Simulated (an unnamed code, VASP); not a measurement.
# NaFeCl3: VASP beside the unnamed code

```
CELL_PARAMETERS angstrom
4.75711 0.00000 0.00000
0.00000 4.75711 0.00000
0.00000 0.00000 4.75711
ATOMIC_POSITIONS crystal
Na 0.50000 0.50000 0.50000
Fe 0.00000 0.00000 0.00000
Cl 0.50000 0.00000 0.00000
Cl 0.00000 0.50000 0.00000
Cl 0.00000 0.00000 0.50000
```

Alike in both runs: task single point; functional PBE; k mesh 4 × 4 × 4; occupations gaussian, width 0.1 eV; collinear spin.

|  | VASP | unnamed code |
| --- | --- | --- |
| version | VASP 6.6.1 | unnamed code |
| potentials or method | VASP PAW PBE potentials, release 64 (Na_pv, Fe, Cl) | scalar-relativistic, plane waves, PAW |
| plane-wave cutoff (eV) | 520 | 420 |
| valence electrons in the cell | 36 | 46 |

VASP gave:

* gap on the k mesh at the Fermi level (eV): none
* pressure (GPa): 2.9
* net moment per atom (μB): 0.74
* size of the moment on the site where the two differ most (μB): 3.32

Q: Which values does the unnamed code return?

A: gap on the k mesh at the Fermi level (eV): none; pressure (GPa): 3.0; net moment per atom (μB): 0.75; size of the moment on the site where the two differ most (μB): 3.24.

Site moments also hang on the region over which each program counts them. A gap of «none» marks a metal or a gap that the smearing closes. The functional is the same, so the differences come from potentials, cutoffs and numerics. VASP's potentials hold 36 valence electrons a cell and the unnamed code's 46, so a difference there can come from the potentials and not from the codes.

Time and hardware:

|  | VASP | unnamed code |
| --- | --- | --- |
| wall time | not given | 5.7 s |
| run on | 1 core | 1 thread |
| processor | AMD EPYC 9R45 (Zen 5) | AMD EPYC 7R43 (Zen 3) |
| launch command | `mpirun -np 1 vasp_std > vasp.out` | `dft run input.yaml --threads 1 --pin off --max-ram 2048MiB --backend cpu --events-out ev --progress --plain --runs-dir out` |

Each run was timed once on a shared host, so it is rough. A time includes anything else that the run computed. The unnamed code was a development build. These times show the scale of the cost.
